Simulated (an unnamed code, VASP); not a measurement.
# BN: VASP beside the unnamed code

```xyz
8
Lattice="-2.5116 0.0000 0.0000 -1.2558 -2.1751 0.0000 -1.6744 -1.8126 16.8407" Properties=species:S:1:pos:R:3 pbc="T T T"
B    -1.2558   -0.7250   14.7356
B    -1.2558   -0.7250    6.3153
B    -2.5116   -1.4501    2.1051
B    -2.5116   -1.4501   10.5255
N    -1.2558   -0.7250    2.1051
N    -1.2558   -0.7250   10.5255
N    -2.5116   -1.4501   14.7356
N    -2.5116   -1.4501    6.3153
```

Alike in both runs: task single point; functional PBE; k mesh 10 × 10 × 2; occupations gaussian, width 0.05 eV; no spin polarisation.

|  | VASP | unnamed code |
| --- | --- | --- |
| version | VASP 6.6.1 | unnamed code |
| potentials or method | VASP PAW PBE potentials, release 64 (B, N) | scalar-relativistic, plane waves, PAW |
| plane-wave cutoff (eV) | 600 | 520 |
| valence electrons in the cell | 32 | 32 |

|  | VASP | unnamed code | unnamed code less VASP |
| --- | --- | --- | --- |
| gap on the k mesh at the Fermi level (eV) | 4.50 | 4.50 | +0.001 |
| least direct gap on the mesh (eV) | 4.85 | 4.85 | -0.001 |
| pressure (GPa) | 0.0 | 0.0 | -0.04 |
| traceless stress, the component that is largest in VASP (GPa) | -0.22 | 0.04 | +0.254 |

The functional is the same, so the differences come from potentials, cutoffs and numerics.

Time and hardware:

|  | VASP | unnamed code |
| --- | --- | --- |
| wall time | not given | 21 s |
| run on | 1 core | 2 threads |
| processor | virtual AMD Turin | Arm Neoverse N1 |
| launch command | `mpirun -np 1 vasp_std > vasp.out` | `dft run input.yaml --threads 2 --pin off --max-ram 4096MiB --backend cpu --events-out ev --progress --plain --runs-dir out` |

Each run was timed once on a shared host, so it is rough. A run may also have computed things that aren't shown. The unnamed code was a development build. These times show the scale of the cost.
